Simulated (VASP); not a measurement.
# BrO2 (fluorite type) (Fm-3m) in VASP: further runs

The runs below take BrO2 (fluorite type) through single point, with r2SCAN, PBE.

Program: VASP 6.6.1. These are calculated values, not measurements. Logs are shortened: lines on timing, memory, paths and dates and some standing lists are left out, and cuts for length are marked.

## Step 1: The cell of the first run

The structure is cubic, space group Fm-3m (No. 225). Conventional cell: a = 5.145 Å, b = 5.145 Å, c = 5.145 Å, α = 90.00°, β = 90.00°, γ = 90.00°. Within 2.9 Å of Br (site symmetry m-3m) lie 8 O at 2.23 Å. O (site symmetry -43m) has 4 Br at 2.23 Å and 6 O at 2.57 Å within 2.9 Å.

## Step 2: Single point, r2SCAN

POSCAR

```
BrO2
1.0
    0.0000000000      2.5725604293      2.5725604293
    2.5725604293      0.0000000000      2.5725604293
    2.5725604293      2.5725604293      0.0000000000
Br O
1 2
Direct
    0.0000000000      0.0000000000      0.0000000000
    0.2500000000      0.2500000000      0.2500000000
    0.7500000000      0.7500000000      0.7500000000
```

INCAR.step1

```
SYSTEM = BrO2
ALGO = Normal
EDIFF = 1E-5
ENCUT = 660
GGA = PE
GGA_COMPAT = .False.
ISMEAR = -1
LASPH = .True.
LCHARG = .False.
LREAL = .False.
LWAVE = .True.
NBANDS = 16
NELM = 120
PREC = Accurate
SIGMA = 0.1
```

INCAR.step2

```
SYSTEM = BrO2
ALGO = Normal
EDIFF = 1E-6
ENCUT = 660
GGA_COMPAT = .False.
ISIF = 2
ISMEAR = -1
ISTART = 1
LASPH = .True.
LCHARG = .False.
LMIXTAU = .True.
LREAL = .False.
LWAVE = .False.
METAGGA = R2SCAN
NBANDS = 16
NELM = 120
PREC = Accurate
SIGMA = 0.1
```

KPOINTS

```
k-points
0
Gamma
  11 11 11
  0 0 0
```

Potentials or basis: VASP PAW PBE potentials, release 64 (Br, O).

Run with:

```sh
> cat potpaw_PBE.64/Br/POTCAR potpaw_PBE.64/O/POTCAR > POTCAR
> cp INCAR.step1 INCAR
> mpirun -np 1 vasp_std > vasp.out
> cp INCAR.step2 INCAR
> mpirun -np 1 vasp_std > vasp.out
```

OUTCAR:

```text
SYSTEM = BrO2
   EDIFF = 1E-6
   ENCUT = 660
   ISIF = 2
   ISMEAR = -1
   ISTART = 1
   LASPH = .True.
   LREAL = .False.
   METAGGA = R2SCAN
   NELM = 120
   PREC = Accurate

 ion  position               nearest neighbor table
   1  0.000  0.000  0.000-   3 2.23   3 2.23   3 2.23   2 2.23   3 2.23   2 2.23   2 2.23   2 2.23

   2  0.250  0.250  0.250-   1 2.23   1 2.23   1 2.23   1 2.23
   3  0.750  0.750  0.750-   1 2.23   1 2.23   1 2.23   1 2.23

  LATTYP: Found a face centered cubic cell.
 ALAT       =     5.1451208586

  Lattice vectors:

 A1 = (   0.0000000000,   2.5725604293,   2.5725604293)
 A2 = (   2.5725604293,   0.0000000000,   2.5725604293)
 A3 = (   2.5725604293,   2.5725604293,   0.0000000000)

Analysis of symmetry for initial positions (statically):
=====================================================================
 Subroutine PRICEL returns:
 Original cell was already a primitive cell.

 Routine SETGRP: Setting up the symmetry group for a
 face centered cubic supercell.

 Subroutine GETGRP returns: Found 48 space group operations
 (whereof 48 operations were pure point group operations)
 out of a pool of 48 trial point group operations.

The static configuration has the point symmetry O_h .

Analysis of symmetry for dynamics (positions and initial velocities):
=====================================================================
 Subroutine PRICEL returns:
 Original cell was already a primitive cell.

 Routine SETGRP: Setting up the symmetry group for a
 face centered cubic supercell.

 Subroutine GETGRP returns: Found 48 space group operations
 (whereof 48 operations were pure point group operations)
 out of a pool of 48 trial point group operations.

The dynamic configuration has the point symmetry O_h .

 Subroutine INISYM returns: Found 48 space group operations
 (whereof 48 operations are pure point group operations),
 and found     1 'primitive' translations

----------------------------------------------------------------------------------------

                                     Primitive cell

  volume of cell :      34.0508

  direct lattice vectors                    reciprocal lattice vectors
     0.000000000  2.572560429  2.572560429    -0.194358894  0.194358894  0.194358894
     2.572560429  0.000000000  2.572560429     0.194358894 -0.194358894  0.194358894
     2.572560429  2.572560429  0.000000000     0.194358894  0.194358894 -0.194358894

  length of vectors
     3.638149849  3.638149849  3.638149849     0.336639479  0.336639479  0.336639479

  position of ions in fractional coordinates (direct lattice)
     0.000000000  0.000000000  0.000000000
     0.250000000  0.250000000  0.250000000
     0.750000000  0.750000000  0.750000000

  ion indices of the primitive-cell ions
   primitive index   ion index
                 1           1
                 2           2
                 3           3

----------------------------------------------------------------------------------------

 KPOINTS: k-points

Automatic generation of k-mesh.
 Grid dimensions read from file:
 generate k-points for:   11   11   11

 Generating k-lattice:

  Cartesian coordinates                     Fractional coordinates (reciprocal lattice)
    -0.017668990  0.017668990  0.017668990     0.090909091  0.000000000  0.000000000
     0.017668990 -0.017668990  0.017668990     0.000000000  0.090909091  0.000000000
     0.017668990  0.017668990 -0.017668990     0.000000000  0.000000000  0.090909091

  Length of vectors
     0.030603589  0.030603589  0.030603589

  Shift w.r.t. Gamma in fractional coordinates (k-lattice)
     0.000000000  0.000000000  0.000000000

 Subroutine IBZKPT returns following result:
 ===========================================

 Found     56 irreducible k-points:

 Following reciprocal coordinates:
            Coordinates               Weight
  0.000000  0.000000  0.000000      1.000000
  0.090909  0.000000  0.000000      8.000000
  0.181818  0.000000  0.000000      8.000000
  0.272727  0.000000  0.000000      8.000000
  0.363636  0.000000  0.000000      8.000000
  0.454545  0.000000  0.000000      8.000000
[... 16 lines left out ...]
 -0.272727  0.181818  0.000000     24.000000
 -0.181818  0.181818  0.000000     12.000000
 [... further k-points ...]
   k-points           NKPTS =     56   k-points in BZ     NKDIM =     56   number of bands    NBANDS=     16
   number of dos      NEDOS =    301   number of ions     NIONS =      3
   total plane-waves  NPLWV =  27000
   dimension x,y,z NGX =    30 NGY =   30 NGZ =   30
   dimension x,y,z NGXF=    60 NGYF=   60 NGZF=   60
   ions per type =               1   2
   NGX,Y,Z   is equivalent  to a cutoff of  13.71, 13.71, 13.71 a.u.
   NGXF,Y,Z  is equivalent  to a cutoff of  27.42, 27.42, 27.42 a.u.
 SYSTEM =  BrO2
   PREC   = accura    normal or accurate (medium, high low for compatibility)
   ISTART =      1    job   : 0-new  1-cont  2-samecut
   ICHARG =      0    charge: 1-file 2-atom 10-const
   ISPIN  =      1    spin polarized calculation?
   LNONCOLLINEAR =      F non collinear calculations
   LSORBIT =      F    spin-orbit coupling
   LASPH  =      T    aspherical Exc in radial PAW
   ENCUT  =  660.0 eV  48.51 Ry    6.96 a.u.   7.62  7.62  7.62*2*pi/ulx,y,z
   NELM   =    120;   NELMIN=  2; NELMDL=  0     # of ELM steps
   EDIFF  = 0.1E-05   stopping-criterion for ELM
   LREAL  =      F    real-space projection
   EDIFFG = 0.1E-04   stopping-criterion for IOM
   NSW    =      0    number of steps for IOM
   IBRION =     -1    ionic relax: 0-MD 1-quasi-New 2-CG
   NFREE  =      0    steps in history (QN), initial steepest desc. (CG)
   ISIF   =      2    stress and relaxation
   ISYM   =      2    0-nonsym 1-usesym 2-fastsym
   POTIM  = 0.5000    time-step for ionic-motion
   TEBEG  =    0.0;   TEEND  =   0.0 temperature during run
   PSTRESS=    0.0 pullay stress
   NELECT =      19.0000    total number of electrons
   NUPDOWN=      -1.0000    fix difference up-down
   EMIN   =  10.00;   EMAX   =-10.00  energy-range for DOS
   EFERMI =   0.00;   METHOD = LEGACY
   ISMEAR =    -1;   SIGMA  =   0.10  broadening in eV -4-tet -1-fermi 0-gaus
   EFERMI_NEDOS =   21; number of points for ismear=-14 and -15
   IALGO  =     38    algorithm
   IMIX   =      4    mixing-type and parameters
     AMIX     =   0.40;   BMIX     =  1.00
     AMIX_MAG =   1.60;   BMIX_MAG =  1.00
  volume/ion in A,a.u.               =      11.35        76.60
  Fermi-wavevector in a.u.,A,eV,Ry     =   1.347774  2.546924 24.714916  1.816495
  Thomas-Fermi vector in A             =   2.475497
   LORBIT       =      0    0 simple, 1 ext, 2 COOP (PROOUT), +10 PAW based schemes
   METAGGA = R2SCAN    functional components
   LHFCALC =     F    Hartree Fock is set to
   AEXX    =    0.0000 exact exchange contribution
   IVDW    =     0    specifies the selected vdW correction
   LEPSILON=     F    determine dielectric tensor
   LRPA    =     F    only Hartree local field effects (RPA)
 non-spin polarized calculation
  energy-cutoff  :      660.00
  volume of cell :       34.05
 maximum number of plane-waves:      1363
   NGX = 15   NGY = 15   NGZ = 15

 number of electron      18.9999995 magnetization

 Free energy of the ion-electron system (eV)
  ---------------------------------------------------
  ext. energy  EPLUGINS =         0.00000000
  ---------------------------------------------------
  free energy    TOTEN  =       -21.29241972 eV

  energy without entropy =      -21.25628165  energy(sigma->0) =      -21.27435068

 E-fermi :   5.4994     XC(G=0): -11.9148

 val. band max:        5.4847121754   @ k =  -0.1818   0.0909   0.0000
 cond. band min:       5.5046957479   @ k =   0.1818   0.0000   0.0000
 fundamental gap:      0.0199835724
 Fermi energy:         5.4994228241

 k-point     1 :       0.0000    0.0000    0.0000
  band No.  band energies     occupation
      1     -17.8999      2.00000
      2     -12.8408      2.00000
      3      -8.2779      2.00000
      4      -0.1228      2.00000
      5      -0.1228      2.00000
      6      -0.1228      2.00000
[... 8 lines left out ...]
     15      16.8639      0.00000
     16      24.1978      0.00000

 k-point     2 :       0.0909    0.0000    0.0000
  band No.  band energies     occupation
      1     -17.8023      2.00000
      2     -12.8991      2.00000
      3      -8.5163      2.00000
      4      -0.6830      2.00000
      5      -0.4544      2.00000
      6      -0.4543      2.00000
[... 8 lines left out ...]
     15      16.9289      0.00000
     16      23.8580      0.00000

 k-point     3 :       0.1818    0.0000    0.0000
  band No.  band energies     occupation
      1     -17.5143      2.00000
      2     -13.0815      2.00000
      3      -9.1278      2.00000
      4      -1.0705      2.00000
      5      -0.9075      2.00000
      6      -0.9075      2.00000
[... 8 lines left out ...]
     15      17.0893      0.00000
     16      23.4021      0.00000

 k-point     4 :       0.2727    0.0000    0.0000
  band No.  band energies     occupation
      1     -17.0528      2.00000
      2     -13.4132      2.00000
      3      -9.8643      2.00000
      4      -1.2843      2.00000
      5      -1.2843      2.00000
      6      -1.1968      2.00000
[... 8 lines left out ...]
     15      17.2657      0.00000
     16      22.6090      0.00000

 k-point     5 :       0.3636    0.0000    0.0000
  band No.  band energies     occupation
      1     -16.4585      2.00000
      2     -13.9145      2.00000
      3     -10.4671      2.00000
      4      -1.5466      2.00000
      5      -1.5466      2.00000
      6      -1.2029      2.00000
[... 8 lines left out ...]
     15      17.3871      0.00000
     16      21.4359      0.00000

 k-point     6 :       0.4545    0.0000    0.0000
  band No.  band energies     occupation
      1     -15.8685      2.00000
      2     -14.4715      2.00000
      3     -10.7846      2.00000
      4      -1.6802      2.00000
      5      -1.6802      2.00000
      6      -1.1869      2.00000
[... 8 lines left out ...]
     15      17.4355      0.00000
     16      20.6388      0.00000
[... 267 lines left out ...]
 k-point    21 :      -0.4545    0.1818    0.0000
  band No.  band energies     occupation
      1     -15.4255      2.00000
      2     -14.5009      2.00000
      3     -11.5268      2.00000
      4      -2.2713      2.00000
      5      -2.2329      2.00000
      6      -0.8031      2.00000
[... 8 lines left out ...]
     15      19.9300      0.00000
     16      20.6034      0.00000

 k-point    22 :      -0.3636    0.1818    0.0000
  band No.  band energies     occupation
      1     -15.7265      2.00000
      2     -14.2503      2.00000
      3     -11.3898      2.00000
      4      -2.1218      2.00000
      5      -1.9946      2.00000
      6      -1.1332      2.00000
[... 8 lines left out ...]
     15      19.7342      0.00000
     16      21.1707      0.00000

 k-point    23 :      -0.2727    0.1818    0.0000
  band No.  band energies     occupation
      1     -16.3487      2.00000
      2     -13.7756      2.00000
      3     -10.9142      2.00000
      4      -1.9127      2.00000
      5      -1.5928      2.00000
      6      -1.3989      2.00000
[... 8 lines left out ...]
     15      19.2279      0.00000
     16      21.9396      0.00000

 k-point    24 :      -0.1818    0.1818    0.0000
  band No.  band energies     occupation
      1     -16.8964      2.00000
      2     -13.4324      2.00000
      3     -10.2226      2.00000
      4      -1.6124      2.00000
      5      -1.5306      2.00000
      6      -1.1330      2.00000
[... 8 lines left out ...]
     15      18.3895      0.00000
     16      22.5556      0.00000

 [... further k-points ...]

------------------------ aborting loop because EDIFF is reached ----------------------------------------

  FORCE on cell =-STRESS in cart. coord.  units (eV):
  Direction    XX          YY          ZZ          XY          YZ          ZX
  --------------------------------------------------------------------------------------
  -------------------------------------------------------------------------------------
  Total        1.4963007      1.4963007      1.4963007      0.0000000     -0.0000000     -0.0000000
  in kB       70.4048716     70.4048716     70.4048716      0.0000000     -0.0000000     -0.0000000
  external PRESSURE =      70.4048716 kB  Pullay stress =       0.0000000 kB

 VOLUME and BASIS-vectors are now :
 -----------------------------------------------------------------------------
  energy-cutoff  :      660.00
  volume of cell :       34.05
      direct lattice vectors                 reciprocal lattice vectors
     0.000000000  2.572560429  2.572560429    -0.194358894  0.194358894  0.194358894
     2.572560429  0.000000000  2.572560429     0.194358894 -0.194358894  0.194358894
     2.572560429  2.572560429  0.000000000     0.194358894  0.194358894 -0.194358894

 POSITION                                       TOTAL-FORCE (eV/Angst)
 -----------------------------------------------------------------------------------
      0.00000      0.00000      0.00000        -0.000000     -0.000000      0.000000
      1.28628      1.28628      1.28628        -0.000000     -0.000000     -0.000000
      3.85884      3.85884      3.85884         0.000000      0.000000      0.000000
 -----------------------------------------------------------------------------------
    total drift:                               -0.000000      0.000000      0.000000

  FREE ENERGIE OF THE ION-ELECTRON SYSTEM (eV)
  ---------------------------------------------------
  free  energy   TOTEN  =       -21.2924197189 eV

  energy  without entropy=      -21.2562816508  energy(sigma->0) =      -21.27435068
```

Run time: 2.7 min. Hardware: 1 thread of Intel Xeon (Emerald Rapids), shared host; peak memory 0.19 GiB.

What came out:

```
Free energy            : -21.2924 eV
Pressure               : 7.0 GPa
Band gap on the k mesh : zero (an odd number of electrons rules out a gap without spin polarisation)
```

Caveat: the cell stands under pressure; the PAW data sets were made with another functional, which shifts forces and pressure a little; an odd number of electrons without spin polarisation forces a metal; a magnetic or distorted state may lie lower.

## Step 3: Single point, PBE

This run uses another cell than the first one, of 12.83 Å³/atom.

INCAR

```
ALGO = Normal ; EDIFF = 1E-6
ENCUT = 600 ; GGA = PE
GGA_COMPAT = False ; ISIF = 2
ISMEAR = -1 ; LASPH = True
LCHARG = True ; LELF = True
LREAL = False ; LVHAR = True
LWAVE = False ; NBANDS = 16
NELM = 120 ; PREC = Accurate
SIGMA = 0.06122561905347299
```

KPOINTS

```
k-points
0
Gamma
  18 18 18
```

POSCAR

```
BrO2
1.0
    0.0000000000      2.6798722344      2.6798722344
    2.6798722344      0.0000000000      2.6798722344
    2.6798722344      2.6798722344      0.0000000000
Br O
1 2
Direct
    0.0000000000      0.0000000000      0.0000000000
    0.2500000000      0.2500000000      0.2500000000
    0.7500000000      0.7500000000      0.7500000000
```

Potentials or basis: VASP PAW PBE potentials, release 64 (Br, O).

Run with:

```sh
> cat potpaw_PBE.64/Br/POTCAR potpaw_PBE.64/O/POTCAR > POTCAR
> mpirun -np 1 vasp_std > vasp.out
```

Wall time 4.1 min (1 thread of Intel Xeon 8481C, shared host); peak memory 0.27 GiB.

Results (log left out):

```yaml
Free_energy: -8.2812 eV
Pressure: -4.2 GPa
Band_gap_on_the_k_mesh: zero (an odd number of electrons rules out a gap without spin polarisation)
```

Levels at points of the mesh, in eV from the Fermi level:
```
           k point  band 7  band 8  band 9  band 10  band 11  band 12  band 13  band 14
(0.00, 0.00, 0.00)   -3.97   -3.97   -3.97    -0.11    -0.11    -0.11     8.91    10.97
(0.50, 0.00, 0.00)   -3.20   -3.20   -1.56     0.91     0.91     1.02    10.60    11.41
(0.50, 0.50, 0.00)   -2.38   -1.57   -1.57    -1.15     1.64     1.64     7.95    12.77
```

Caveat: the cell stands under tension; an odd number of electrons without spin polarisation forces a metal; a magnetic or distorted state may lie lower.

(Continued in part 2 of 2.)
